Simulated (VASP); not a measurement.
**Ti: single point with r2SCAN**

The system is Ti.

```
CELL_PARAMETERS angstrom
-1.89440 1.89440 1.23136
1.89440 -1.89440 1.23136
1.89440 1.89440 -1.23136
ATOMIC_POSITIONS crystal
Ti 0.00000 0.00000 0.00000
```

This cell differs from its parent crystal: ratio of the length along z to the lengths across it x 0.65, volume and fractional coordinates fixed.

| Item | Value |
| --- | --- |
| Program | VASP 6.6.1 |
| Task | single point |
| Functional | r2SCAN |
| Potentials or basis | VASP PAW PBE potentials, release 64 (Ti_sv) |
| Cutoff | 520 eV |
| k mesh | 22 × 22 × 22 |
| Occupations | gaussian, width 0.15 eV |
| Spin | no spin polarisation |

```
Pressure               : -1.6 GPa
Band gap on the k mesh : zero (bands 6 and 7 overlap by 0.68 eV)
```

Stress tensor (GPa, compression positive):
```
-9.09  0.00  0.00
 0.00 -9.09  0.00
 0.00  0.00 13.41
```

Levels at points of the mesh, in eV from the Fermi level:
```
           k point  band 2  band 3  band 4  band 5  band 6  band 7  band 8  band 9  band 10  band 11
(0.00, 0.00, 0.00)  -33.71  -33.71  -33.22   -6.19   -0.67   -0.01    3.33    3.33     3.80    15.04
(0.50, 0.00, 0.00)  -34.78  -33.75  -33.73   -2.35   -1.25    2.83    3.09    3.73     4.77    11.03
(0.50, 0.50, 0.00)  -34.27  -33.67  -33.27   -2.61   -0.76    0.11    2.39    3.03     4.63     7.15
(0.50, 0.50, 0.50)  -34.17  -34.17  -33.34   -2.48   -1.84    4.35    4.50    4.50     4.80     4.80
```

Wall time 8.8 min on 1 thread of Intel(R) Xeon(R) Platinum 8259CL CPU @ 2.50GHz (Skylake/Cascade Lake), with other jobs on the host, peak memory 0.29 GiB.

Caveat: the stress differs along the axes, from -9 to 13 GPa; the PAW data sets were made with another functional, which shifts forces and pressure a little.
